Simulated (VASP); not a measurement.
Write the native input for VASP 6.6.1 that does the following.

| Quantity | Value |
| --- | --- |
| Task | single point |
| Functional | PBE |
| Potentials or basis | VASP PAW PBE potentials, release 64 (Zr_sv, Cl) |
| Cutoff | 520 eV |
| k mesh | 4 × 4 × 4 |
| Occupations | gaussian, width 0.1 eV |
| Spin | collinear spin |
| Starting moments | [1.0, 1.0, 1.0, 1.0, 0.0, 0.0] μB |
| Dipole correction | no |
| Further INCAR settings | ALGO = Normal; EDIFF = 1e-07; NBANDS = 44 |

The structure of Zr2Cl lies in POSCAR:

```
Zr2Cl
1.0
    4.0139612015      0.0000000000      0.0000000000
    0.0000000000      4.0139612015      0.0000000000
    0.0000000000      0.0000000000      7.3500087698
Zr Cl
4 2
Direct
    0.5000000000      0.5000000000      0.0000000000
    0.0000000000      0.0000000000      0.0000000000
    0.5000000000      0.0000000000      0.3708675538
    0.0000000000      0.5000000000      0.6291324462
    0.5000000000      0.0000000000      0.7381956700
    0.0000000000      0.5000000000      0.2618043300
```

The cell was generated, and may not be a known phase.

One way to write it, as run:

INCAR

```
SYSTEM = Zr2Cl
ALGO     = Normal         ! electronic algorithm
EDIFF    = 1E-7           ! SCF threshold, eV
ENCUT    = 520            ! plane-wave cutoff, eV
GGA      = PE             ! functional
ISIF     = 2              ! what is computed and relaxed
ISMEAR   = 0              ! smearing method
ISPIN    = 2              ! spin polarisation
LASPH    = .True.         ! aspherical terms in the spheres
LCHARG   = .False.        ! write CHGCAR
LMAXMIX  = 4              ! l up to which the mixer works
LORBIT   = 11             ! projections on sites
LREAL    = .False.        ! projectors in reciprocal space
LWAVE    = .False.        ! write WAVECAR
MAGMOM   = 1 1 1 1 0 0    ! initial moments
NBANDS   = 44             ! bands
NELM     = 150            ! most SCF steps
PREC     = Accurate       ! precision mode
SIGMA    = 0.1            ! smearing width, eV
```

KPOINTS

```
k-points
0
Gamma
  4 4 4
  0 0 0
```

Potentials or basis: VASP PAW PBE potentials, release 64 (Zr_sv, Cl).

Launch:

```sh
$ cat potpaw_PBE.64/Zr_sv/POTCAR potpaw_PBE.64/Cl/POTCAR > POTCAR
$ mpirun -np 1 vasp_std > vasp.out
```

Results of the run:

```
Pressure                                              : 0.4 GPa
Largest force                                         : 0.028 eV/Å
Band gap on the k mesh                                : zero (filled and empty bands overlap)
Net moment                                            : 0.00 μB per cell
Valence electrons inside the program's atomic spheres : Zr 10.07, 9.74 (each value once); Cl 5.02
```

Caveat: the k points lie up to 0.39 Å⁻¹ apart, too coarse for converged energies and pressures of a metal.

Run time: 5.9 min on 1 thread of Intel(R) Xeon(R) Platinum 8259CL CPU @ 2.50GHz (Skylake/Cascade Lake), on a shared host, peak memory 0.32 GiB.
